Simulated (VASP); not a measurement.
# Ti2NiSb3 (P-4m2) in VASP: single point with PBE

Aim: the single point of Ti2NiSb3 with PBE.

All numbers are computed with VASP 6.6.1; they aren't measurements. Logs are shortened: lines on timing, memory, paths and dates and some standing lists are left out, and cuts for length are marked.

## Step 1: The cell of the first run

It takes space group P-4m2 (No. 115, tetragonal). Conventional cell: a = 3.961 Å, b = 3.961 Å, c = 8.727 Å, α = 90.00°, β = 90.00°, γ = 90.00°. Sb (site symmetry 2mm) has 5 Ti at 2.98 to 3.04 Å and 10 Sb at 3.46 to 3.96 Å and 2 Ni at 3.89 Å within 4.0 Å. Within 3.7 Å of Sb (site symmetry -4m2) lie 4 Ni at 2.80 Å and 4 Ti at 3.07 Å. Within 4.0 Å of Ti (site symmetry 2mm) lie 7 Sb at 2.98 to 3.07 Å and 2 Ni at 3.07 Å and 4 Ti at 3.96 Å. Within 3.7 Å of Ni (site symmetry -4m2) lie 4 Sb at 2.80 Å and 4 Ti at 3.07 Å.

## Step 2: Single point, PBE

The input, POSCAR:

```
Ti2NiSb3
1.0
    3.9611890000      0.0000000000      0.0000000000
    0.0000000000      3.9611890000      0.0000000000
    0.0000000000      0.0000000000      8.7268720000
Sb Ti Ni
3 2 1
Direct
    0.0000000000      0.5000000000      0.3835000000
    0.5000000000      0.0000000000      0.6165000000
    0.5000000000      0.5000000000      0.0000000000
    0.0000000000      0.5000000000      0.7315000000
    0.5000000000      0.0000000000      0.2685000000
    0.0000000000      0.0000000000      0.0000000000
```

The input, INCAR.step1:

```
SYSTEM = Ti2NiSb3
ALGO     = Normal         ! electronic algorithm
EDIFF    = 1E-6           ! SCF threshold, eV
ENCUT    = 520            ! plane-wave cutoff, eV
GGA      = PE             ! functional
ISIF     = 2              ! what is computed and relaxed
ISMEAR   = 1              ! smearing method
LASPH    = .True.         ! aspherical terms in the spheres
LCHARG   = .True.         ! write CHGCAR
LMAXMIX  = 4              ! l up to which the mixer works
LREAL    = .False.        ! projectors in reciprocal space
LWAVE    = .False.        ! write WAVECAR
NBANDS   = 34             ! bands
NELM     = 80             ! most SCF steps
PREC     = Accurate       ! precision mode
SIGMA    = 0.1122         ! smearing width, eV
```

The input, KPOINTS.step1:

```
k-points
0
Gamma
  9 9 4
  0 0 0
```

The input, INCAR.step2:

```
SYSTEM = Ti2NiSb3
ALGO     = Normal         ! electronic algorithm
EDIFF    = 1E-6           ! SCF threshold, eV
ENCUT    = 520            ! plane-wave cutoff, eV
GGA      = PE             ! functional
ICHARG   = 11             ! starting density
ISIF     = 2              ! what is computed and relaxed
ISMEAR   = -5             ! smearing method
LASPH    = .True.         ! aspherical terms in the spheres
LCHARG   = .False.        ! write CHGCAR
LMAXMIX  = 4              ! l up to which the mixer works
LORBIT   = 10             ! projections on sites
LREAL    = .False.        ! projectors in reciprocal space
LWAVE    = .False.        ! write WAVECAR
NEDOS    = 1001           ! points of the DOS
NELM     = 80             ! most SCF steps
PREC     = Accurate       ! precision mode
SIGMA    = 0.1122         ! smearing width, eV
```

The input, KPOINTS.step2:

```
k-points
0
Gamma
  14 14 6
  0 0 0
```

Potentials or basis: VASP PAW PBE potentials, release 64 (Sb, Ti_sv, Ni).

On the command line:

```
$ cat potpaw_PBE.64/Sb/POTCAR potpaw_PBE.64/Ti_sv/POTCAR potpaw_PBE.64/Ni/POTCAR > POTCAR
$ cp INCAR.step1 INCAR
$ cp KPOINTS.step1 KPOINTS
$ mpirun -np 1 vasp_std > vasp.out
$ cp INCAR.step2 INCAR
$ cp KPOINTS.step2 KPOINTS
$ mpirun -np 1 vasp_std > vasp.out
```

OUTCAR:

```text
SYSTEM = Ti2NiSb3
   EDIFF = 1E-6
   ENCUT = 520
   GGA = PE
   ICHARG = 11
   ISIF = 2
   ISMEAR = -5
   LASPH = .True.
   LORBIT = 10
   LREAL = .False.
   NELM = 80
   PREC = Accurate

 ion  position               nearest neighbor table
   1  0.000  0.500  0.383-   5 2.98   5 2.98   5 2.98   5 2.98   4 3.04   2 3.46   2 3.46   2 3.46
                             2 3.46
   2  0.500  0.000  0.617-   4 2.98   4 2.98   4 2.98   4 2.98   5 3.04   1 3.46   1 3.46   1 3.46
                             1 3.46
   3  0.500  0.500  0.000-   6 2.80   6 2.80   6 2.80   6 2.80   5 3.07   4 3.07   4 3.07   5 3.07

   4  0.000  0.500  0.731-   2 2.98   2 2.98   2 2.98   2 2.98   1 3.04   3 3.07   3 3.07
   5  0.500  0.000  0.269-   1 2.98   1 2.98   1 2.98   1 2.98   2 3.04   3 3.07   3 3.07
   6  0.000  0.000  0.000-   3 2.80   3 2.80   3 2.80   3 2.80

  LATTYP: Found a simple tetragonal cell.
 ALAT       =     3.9611890000
 C/A-ratio  =     2.2030940710

  Lattice vectors:

 A1 = (   3.9611890000,   0.0000000000,   0.0000000000)
 A2 = (   0.0000000000,   3.9611890000,   0.0000000000)
 A3 = (   0.0000000000,   0.0000000000,   8.7268720000)

Analysis of symmetry for initial positions (statically):
=====================================================================
 Subroutine PRICEL returns:
 Original cell was already a primitive cell.

 Routine SETGRP: Setting up the symmetry group for a
 simple tetragonal supercell.

 Subroutine GETGRP returns: Found  8 space group operations
 (whereof  8 operations were pure point group operations)
 out of a pool of 16 trial point group operations.

The static configuration has the point symmetry D_2d.

Analysis of symmetry for dynamics (positions and initial velocities):
=====================================================================
 Subroutine PRICEL returns:
 Original cell was already a primitive cell.

 Routine SETGRP: Setting up the symmetry group for a
 simple tetragonal supercell.

 Subroutine GETGRP returns: Found  8 space group operations
 (whereof  8 operations were pure point group operations)
 out of a pool of 16 trial point group operations.

The dynamic configuration has the point symmetry D_2d.

 Subroutine INISYM returns: Found  8 space group operations
 (whereof  8 operations are pure point group operations),
 and found     1 'primitive' translations

----------------------------------------------------------------------------------------

                                     Primitive cell

  volume of cell :     136.9335

  direct lattice vectors                    reciprocal lattice vectors
     3.961189000  0.000000000  0.000000000     0.252449454  0.000000000  0.000000000
     0.000000000  3.961189000  0.000000000     0.000000000  0.252449454  0.000000000
     0.000000000  0.000000000  8.726872000     0.000000000  0.000000000  0.114588595

  length of vectors
     3.961189000  3.961189000  8.726872000     0.252449454  0.252449454  0.114588595

  position of ions in fractional coordinates (direct lattice)
     0.000000000  0.500000000  0.383500000
     0.500000000  0.000000000  0.616500000
     0.500000000  0.500000000  0.000000000
     0.000000000  0.500000000  0.731500000
     0.500000000  0.000000000  0.268500000
     0.000000000  0.000000000  0.000000000

  ion indices of the primitive-cell ions
   primitive index   ion index
                 1           1
                 2           2
                 3           3
                 4           4
                 5           5
                 6           6

----------------------------------------------------------------------------------------

 KPOINTS: k-points

Automatic generation of k-mesh.
 Grid dimensions read from file:
 generate k-points for:   14   14    6

 Generating k-lattice:

  Cartesian coordinates                     Fractional coordinates (reciprocal lattice)
     0.018032104  0.000000000  0.000000000     0.071428571  0.000000000  0.000000000
     0.000000000  0.018032104  0.000000000     0.000000000  0.071428571  0.000000000
     0.000000000  0.000000000  0.019098099     0.000000000  0.000000000  0.166666667

  Length of vectors
     0.018032104  0.018032104  0.019098099

  Shift w.r.t. Gamma in fractional coordinates (k-lattice)
     0.000000000  0.000000000  0.000000000

 TETIRR: Found   1764 inequivalent tetrahedra from     7056

 Subroutine IBZKPT returns following result:
 ===========================================

 Found    144 irreducible k-points:

 Following reciprocal coordinates:
            Coordinates               Weight
  0.000000  0.000000  0.000000      1.000000
  0.071429  0.000000  0.000000      4.000000
  0.142857  0.000000  0.000000      4.000000
  0.214286  0.000000  0.000000      4.000000
  0.285714  0.000000  0.000000      4.000000
  0.357143  0.000000  0.000000      4.000000
[... 16 lines left out ...]
  0.285714  0.214286  0.000000      8.000000
  0.357143  0.214286  0.000000      8.000000
 [... further k-points ...]
   k-points           NKPTS =    144   k-points in BZ     NKDIM =    144   number of bands    NBANDS=     29
   number of dos      NEDOS =   1001   number of ions     NIONS =      6
   total plane-waves  NPLWV =  63000
   dimension x,y,z NGX =    30 NGY =   30 NGZ =   70
   dimension x,y,z NGXF=    60 NGYF=   60 NGZF=  140
   ions per type =               3   2   1
   NGX,Y,Z   is equivalent  to a cutoff of  12.59, 12.59, 13.33 a.u.
   NGXF,Y,Z  is equivalent  to a cutoff of  25.18, 25.18, 26.67 a.u.
 SYSTEM =  Ti2NiSb3
   PREC   = accura    normal or accurate (medium, high low for compatibility)
   ISTART =      0    job   : 0-new  1-cont  2-samecut
   ICHARG =     11    charge: 1-file 2-atom 10-const
   ISPIN  =      1    spin polarized calculation?
   LNONCOLLINEAR =      F non collinear calculations
   LSORBIT =      F    spin-orbit coupling
   LASPH  =      T    aspherical Exc in radial PAW
   ENCUT  =  520.0 eV  38.22 Ry    6.18 a.u.   7.37  7.37 16.23*2*pi/ulx,y,z
   NELM   =     80;   NELMIN=  2; NELMDL=  0     # of ELM steps
   EDIFF  = 0.1E-05   stopping-criterion for ELM
   LREAL  =      F    real-space projection
   EDIFFG = 0.1E-04   stopping-criterion for IOM
   NSW    =      0    number of steps for IOM
   IBRION =     -1    ionic relax: 0-MD 1-quasi-New 2-CG
   NFREE  =      0    steps in history (QN), initial steepest desc. (CG)
   ISIF   =      2    stress and relaxation
   ISYM   =      2    0-nonsym 1-usesym 2-fastsym
   POTIM  = 0.5000    time-step for ionic-motion
   TEBEG  =    0.0;   TEEND  =   0.0 temperature during run
   PSTRESS=    0.0 pullay stress
   NELECT =      49.0000    total number of electrons
   NUPDOWN=      -1.0000    fix difference up-down
   EMIN   =  10.00;   EMAX   =-10.00  energy-range for DOS
   EFERMI =   0.00;   METHOD = LEGACY
   ISMEAR =    -5;   SIGMA  =   0.11  broadening in eV -4-tet -1-fermi 0-gaus
   EFERMI_NEDOS =   21; number of points for ismear=-14 and -15
   IALGO  =     38    algorithm
   IMIX   =      4    mixing-type and parameters
     AMIX     =   0.40;   BMIX     =  1.00
     AMIX_MAG =   1.60;   BMIX_MAG =  1.00
  volume/ion in A,a.u.               =      22.82       154.01
  Fermi-wavevector in a.u.,A,eV,Ry     =   1.162261  2.196355 18.379434  1.350850
  Thomas-Fermi vector in A             =   2.298824
   LORBIT       =     10    0 simple, 1 ext, 2 COOP (PROOUT), +10 PAW based schemes
   GGA     = PE    functional components
   LHFCALC =     F    Hartree Fock is set to
   AEXX    =    0.0000 exact exchange contribution
   IVDW    =     0    specifies the selected vdW correction
   LEPSILON=     F    determine dielectric tensor
   LRPA    =     F    only Hartree local field effects (RPA)
 non-spin polarized calculation
 Fermi weights with tetrahedron method with Bloechl corrections
  energy-cutoff  :      520.00
  volume of cell :      136.93
 maximum number of plane-waves:      3728
 NGX is ok and might be reduce to    30

 number of electron      48.9999979 magnetization

 Free energy of the ion-electron system (eV)
  ---------------------------------------------------
  ext. energy  EPLUGINS =         0.00000000
  ---------------------------------------------------
  free energy    TOTEN  =       -34.67585345 eV

  energy without entropy =      -34.67585345  energy(sigma->0) =      -34.67585345

 E-fermi :   7.3023     XC(G=0): -10.4483

 val. band max:        7.3414234677   @ k =   0.2857   0.0000   0.0000
 cond. band min:       7.2155845948   @ k =   0.0000   0.0000   0.5000
 fundamental gap:     -0.1258388729
 Fermi energy:         7.3022645018

 k-point     1 :       0.0000    0.0000    0.0000
  band No.  band energies     occupation
      1     -50.0496      2.00000
      2     -50.0495      2.00000
      3     -26.3226      2.00000
      4     -26.3196      2.00000
      5     -26.3107      2.00000
      6     -26.3107      2.00000
[... 21 lines left out ...]
     28       8.1309      0.00000
     29       8.1362      0.00000

 k-point     2 :       0.0714    0.0000    0.0000
  band No.  band energies     occupation
      1     -50.0495      2.00000
      2     -50.0495      2.00000
      3     -26.3225      2.00000
      4     -26.3196      2.00000
      5     -26.3114      2.00000
      6     -26.3107      2.00000
[... 21 lines left out ...]
     28       8.1349      0.00000
     29       8.1995      0.00000

 k-point     3 :       0.1429    0.0000    0.0000
  band No.  band energies     occupation
      1     -50.0495      2.00000
      2     -50.0494      2.00000
      3     -26.3222      2.00000
      4     -26.3195      2.00000
      5     -26.3134      2.00000
      6     -26.3104      2.00000
[... 638 lines left out ...]
      5     -26.3185      2.00000
      6     -26.3150      2.00000
[... 21 lines left out ...]
     28       8.3025      0.00000
     29       8.6702      0.00000

 k-point    24 :       0.3571    0.2143    0.0000
  band No.  band energies     occupation
      1     -50.0488      2.00000
      2     -50.0488      2.00000
      3     -26.3216      2.00000
      4     -26.3198      2.00000
      5     -26.3188      2.00000
      6     -26.3146      2.00000
[... 21 lines left out ...]
     28       8.4241      0.00000
     29       8.7642      0.00000

 [... further k-points ...]
[... 5 lines left out ...]
  --------------------------------------------------------------------------------------
  -------------------------------------------------------------------------------------
  Total       -8.4874363     -8.4874363     -7.6874441      0.0000000      0.0000000      0.0000000
  in kB      -99.3064315    -99.3064315    -89.9461991      0.0000000      0.0000000      0.0000000
  external PRESSURE =     -96.1863541 kB  Pullay stress =       0.0000000 kB

 VOLUME and BASIS-vectors are now :
 -----------------------------------------------------------------------------
  energy-cutoff  :      520.00
  volume of cell :      136.93
      direct lattice vectors                 reciprocal lattice vectors
     3.961189000  0.000000000  0.000000000     0.252449454  0.000000000  0.000000000
     0.000000000  3.961189000  0.000000000     0.000000000  0.252449454  0.000000000
     0.000000000  0.000000000  8.726872000     0.000000000  0.000000000  0.114588595

 POSITION                                       TOTAL-FORCE (eV/Angst)
 -----------------------------------------------------------------------------------
      0.00000      1.98059      3.34676        -0.000000     -0.000000     -0.314383
      1.98059      0.00000      5.38012        -0.000000     -0.000000      0.314383
      1.98059      1.98059      0.00000        -0.000000     -0.000000      0.000000
      0.00000      1.98059      6.38371        -0.000000      0.000000      0.490383
      1.98059      0.00000      2.34317        -0.000000     -0.000000     -0.490383
      0.00000      0.00000      0.00000         0.000000     -0.000000      0.000000
 -----------------------------------------------------------------------------------
    total drift:                                0.000000      0.000000      0.000000

  FREE ENERGIE OF THE ION-ELECTRON SYSTEM (eV)
  ---------------------------------------------------
  free  energy   TOTEN  =       -34.6758534466 eV

  energy  without entropy=      -34.6758534466  energy(sigma->0) =      -34.67585345

 total charge

# of ion       s       p       d       tot
------------------------------------------
    1        1.151   1.229   0.034   2.413
    2        1.151   1.229   0.034   2.413
    3        1.127   1.222   0.043   2.392
    4        2.143   6.062   1.842  10.047
    5        2.143   6.062   1.842  10.047
    6        0.404   0.239   8.401   9.044
--------------------------------------------------
tot          8.119  16.042  12.196  36.357
```

It took 14 min on 1 thread of Intel Xeon 8481C, shared host; peak memory 0.67 GiB.

What came out:

```yaml
Valence_electrons_inside_the_program's_atomic_spheres: Sb 2.41, 2.39 (each value once); Ti 10.05; Ni 9.04
```

Caveat: spin-orbit coupling is left out, which moves the levels of the heavy elements; an odd number of electrons without spin polarisation forces a metal; a magnetic or distorted state may lie lower.
